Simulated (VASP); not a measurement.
A run of VASP 6.6.1 is set up as follows.

The input INCAR:

```
SYSTEM = Cd3Pd
PREC = Accurate
ENCUT = 520
EDIFF = 1E-6
ISMEAR = 1
SIGMA = 0.1
LREAL = .FALSE.
LASPH = .TRUE.
NELM = 80
ALGO = Normal
ISIF = 2
LWAVE = .FALSE.
LCHARG = .FALSE.
NBANDS = 31
```

The input KPOINTS:

```
Automatic mesh
0
G
  4 4 4
  0 0 0
```

Contents of POSCAR:

```
Cd3Pd
1.0
    4.2756400000      0.0201900000      0.0259700000
    0.0201900000      4.1730800000      0.0134200000
    0.0259700000      0.0134200000      4.1940300000
Cd Pd
3 1
Direct
    0.9788419682      0.5377242249      0.5107578430
    0.4968800000      0.0185300000      0.5352900000
    0.4881100000      0.5065700000      0.9662900000
    0.9595000000      0.0200600000      0.9918600000
```

Potentials or basis: VASP PAW LDA potentials, release 64 (Cd, Pd).

Command:

```sh
$ cat potpaw_LDA.64/Cd/POTCAR potpaw_LDA.64/Pd/POTCAR > POTCAR
$ mpirun -np 1 vasp_std > vasp.out
```

Problem. Estimate the band gap on the k mesh.

Solution. Zero (bands 23 and 24 overlap by 4.82 eV).

Problem. Estimate the pressure.

Solution. -4.3 GPa.

Stress tensor (GPa, compression positive):
```
-4.89 -0.60  0.43
-0.60 -3.95  0.33
 0.43  0.33 -4.08
```

Caveat: the k points lie up to 0.38 Å⁻¹ apart, too coarse for converged energies and pressures of a metal; forces of over 1 eV/Å act on the atoms, so gaps and moduli don't describe the material at rest.

Cost: the LDA single point behind this (4 atoms in its input) took 22 s (wall time) on one MPI rank of Intel Xeon 6975P-C (Granite Rapids). The host was shared with other jobs, which can slow a run.
